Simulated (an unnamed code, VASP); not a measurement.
# MnO2 in VASP and in the unnamed code

POSCAR

```
MnO2
1.0
    4.3960000000      0.0000000000      0.0000000000
    0.0000000000      4.3960000000      0.0000000000
    0.0000000000      0.0000000000      2.8710000000
Mn O
2 4
Direct
    0.0000000000      0.0000000000      0.0000000000
    0.5000000000      0.5000000000      0.5000000000
    0.3020000000      0.3020000000      0.0000000000
    0.1980000000      0.8020000000      0.5000000000
    0.6980000000      0.6980000000      0.0000000000
    0.8020000000      0.1980000000      0.5000000000
```

File INCAR.step1:

```
PREC     = Accurate       # precision mode
ENCUT    = 520            # plane-wave cutoff, eV
EDIFF    = 1E-5           # SCF threshold, eV
ISMEAR   = -1             # smearing method
SIGMA    = 0.1            # smearing width, eV
LREAL    = False          # projectors in reciprocal space
LASPH    = True           # aspherical terms in the spheres
NELM     = 200            # most SCF steps
ALGO     = Normal         # electronic algorithm
ISIF     = 2              # what is computed and relaxed
LWAVE    = True           # write WAVECAR
LCHARG   = False          # write CHGCAR
ISPIN    = 2              # spin polarisation
MAGMOM   = 4.5 4.5 0 0 0 0 # initial moments
LORBIT   = 11             # projections on sites
LMAXMIX  = 4              # l up to which the mixer works
GGA      = PE             # functional
NBANDS   = 38             # bands
GGA_COMPAT= False        
KPAR     = 4
```

File INCAR.step2:

```
PREC     = Accurate       # precision mode
ENCUT    = 520            # plane-wave cutoff, eV
EDIFF    = 1E-6           # SCF threshold, eV
ISMEAR   = -1             # smearing method
SIGMA    = 0.1            # smearing width, eV
LREAL    = False          # projectors in reciprocal space
LASPH    = True           # aspherical terms in the spheres
NELM     = 200            # most SCF steps
ALGO     = Normal         # electronic algorithm
ISIF     = 2              # what is computed and relaxed
LWAVE    = False          # write WAVECAR
LCHARG   = False          # write CHGCAR
ISPIN    = 2              # spin polarisation
MAGMOM   = 4.5 4.5 0 0 0 0 # initial moments
LORBIT   = 11             # projections on sites
LMAXMIX  = 4              # l up to which the mixer works
GGA      = PE             # functional
LHFCALC  = True           # exact exchange
AEXX     = 0.25           # exact-exchange fraction
PRECFOCK = Normal       
ISTART   = 1            
NBANDS   = 38             # bands
GGA_COMPAT= False        
KPAR     = 4
```

KPOINTS

```
Automatic mesh
0
Gamma
  3 3 4
```

Input for the unnamed code:

```yaml
crystal:
  lattice:
    - [4.396, 0.0, 0.0]
    - [0.0, 4.396, 0.0]
    - [0.0, 0.0, 2.871]
  atoms:
    - { symbol: Mn, position: [0.0, 0.0, 0.0], spin: 4.5 }
    - { symbol: Mn, position: [0.5, 0.5, 0.5], spin: 4.5 }
    - { symbol: O, position: [0.302, 0.302, 0.0] }
    - { symbol: O, position: [0.198, 0.802, 0.5] }
    - { symbol: O, position: [0.698, 0.698, 0.0] }
    - { symbol: O, position: [0.802, 0.198, 0.5] }
magnetization:
  spin_polarized: true
hamiltonian:
  xc: pbe0
  pseudopotentials: { kind: paw }
basis:
  ecutwfc: 420
kpoints:
  mp_grid: { grid: [3, 3, 4] }
scf:
  occupations: { method: fermi_dirac, width: 0.1 }
  lower_state_search: "off"
output:
  forces: true
  stress: true
  write_density: true
  write_potential: true
  elf: true
  volumetric_format: npy
```

Alike in both runs: task single point; functional PBE0; k mesh 3 × 3 × 4; occupations fermi-dirac, width 0.1 eV; collinear spin.

|  | VASP | unnamed code |
| --- | --- | --- |
| version | VASP 6.6.1 | unnamed code |
| potentials or method | VASP PAW PBE potentials, release 64 (Mn_pv, O) | PAW, plane waves, scalar-relativistic |
| plane-wave cutoff (eV) | 520 | 420 |
| valence electrons in the cell | 50 | 54 |

VASP gave:

| Property | Result |
| --- | --- |
| pressure (GPa) | -3.2 |
| traceless stress, the component that is largest in VASP (GPa) | -1.17 |
| rms of the force components (eV/Å) | 0.303 |
| net moment per atom (μB) | 1.00 |
| size of the moment on the site where the two differ most (μB) | 2.94 |

Task: Estimate the unnamed code's values.

Result: Pressure (GPa): -4.6; traceless stress, the component that is largest in VASP (GPa): -1.46; rms of the force components (eV/Å): 0.316; net moment per atom (μB): 1.00; size of the moment on the site where the two differ most (μB): 2.60.

Site moments also hang on the region over which each program counts them. Atom by atom the forces differ by 0.014 eV/Å (rms over components). VASP's potentials hold 50 valence electrons a cell and the unnamed code's 54, so a difference there can come from the potentials and not from the codes. The unnamed code's warnings: stability check not made, stress exchange threshold loose, stress scf threshold loose.

The k mesh is coarse, so the values compare programs but aren't converged.

Run times:

|  | VASP | unnamed code |
| --- | --- | --- |
| wall time | not given | 26 s |
| run on | 4 cores (one MPI rank each) | 4 threads |
| processor | Intel Xeon Platinum 8259CL (Skylake/Cascade Lake) | Intel Xeon Platinum 8488C (Sapphire Rapids) |
| launch command | `mpirun -np 4 vasp_std > vasp.out` | `dft run input.yaml --threads 4 --pin off --max-ram 10240MiB --backend cpu --events-out ev --progress --plain --runs-dir out` |

Each run was timed once on a shared host, so it is rough. A run may also have computed things that aren't shown. The unnamed code was a development build. These times show the scale of the cost.
